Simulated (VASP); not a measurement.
Runs of VASP 6.6.1 on KBr. The structure is that of space group Fm-3m (No. 225), or close to it. The cells are those of the table. 

```tsv
task	cell	k mesh for the DOS	occupations for the DOS	gap on the mesh (eV)	pressure (GPa)
single point	a = 4.592 Å, angles 60.0°, 2 atoms	-	-	4.57	1.7
single point	a = 4.642 Å, angles 60.0°, 2 atoms	-	-	4.48	1.0
single point	a = 4.738 Å, angles 60.0°, 2 atoms	-	-	4.31	(b)
single point	a = 4.690 Å, angles 60.0°, 2 atoms	-	-	4.39	0.5
single point	a = 4.831 Å, angles 60.0°, 2 atoms	-	-	4.17	-0.6
single point	a = 4.785 Å, angles 60.0°, 2 atoms	-	-	(c)	(a)
```

Alike in all rows: level PBE; potentials or basis VASP PAW PBE potentials, release 64 (K_sv, Br); no spin polarisation; k mesh 6 × 6 × 6; cutoff (eV) 520; smearing gaussian 0.02 eV.

Problem. Fill in the values left out.

Solution. (a) -0.3; (b) 0.1; (c) 4.24.

A k mesh can miss the band edges, and the runs leave out spin-orbit coupling on Br.

Run times: 6 timed runs behind this (PBE single point; inputs of 2 atoms) needed 8 to 31 s of wall time each (median 30 s), on one MPI rank of Intel Xeon 6975P-C (Granite Rapids) or Intel Xeon 8259CL. Launch command: `mpirun -np 1 vasp_std > vasp.out`. The hosts were shared, so the times are rough.
